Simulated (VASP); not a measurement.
# Ca: electric field gradients with PBEsol

The system is Ca.

```
CELL_PARAMETERS angstrom
-0.05588 2.76626 2.76626
2.76626 -0.05588 2.76626
2.76626 2.76626 -0.05588
ATOMIC_POSITIONS crystal
Ca 0.00000 0.00000 0.00000
```

This cell differs from its parent crystal: equal xy, yz and zx shear strains of -2 %.

```
Program                : VASP 6.6.1
Task                   : electric field gradients
Functional             : PBEsol
Potentials or basis    : VASP PAW PBE potentials, release 64 (Ca_sv)
Cutoff                 : 400 eV
k mesh                 : 11 × 11 × 11
Occupations            : fermi-dirac, width 0.05 eV
Spin                   : no spin polarisation
Dipole correction      : no
Further INCAR settings : ALGO = Normal; EDIFF = 1e-08; NBANDS = 11
```

- Pressure: -1.2 GPa
- Band gap on the k mesh: zero (bands 5 and 6 overlap by 0.36 eV)
- Largest electric field gradient by atom: Ca +3.0 V/Å²

Stress tensor (GPa, compression positive):
```
-1.15  0.27  0.27
 0.27 -1.15  0.27
 0.27  0.27 -1.15
```

Levels at points of the mesh, in eV from the Fermi level:
```
           k point  band 3  band 4  band 5  band 6  band 7  band 8
(0.00, 0.00, 0.00)  -22.91  -22.91   -3.97    2.22    2.22    2.41
```

Electric field gradients, principal values (V/Å²):
```
atom   least  middle  greatest (by size)
1 Ca  -1.523  -1.523               3.047
```

It used 38 s of CPU time on 1 thread of Intel(R) Xeon(R) Processor (Emerald Rapids), on a shared host.

Caveat: the cell differs from its parent crystal (equal xy, yz and zx shear strains of -2 %); without QUAD_EFG the Cq values of the log hold for a quadrupole moment of 1 mb, not for the nuclei; the PAW data sets were made with another functional, which shifts forces and pressure a little.
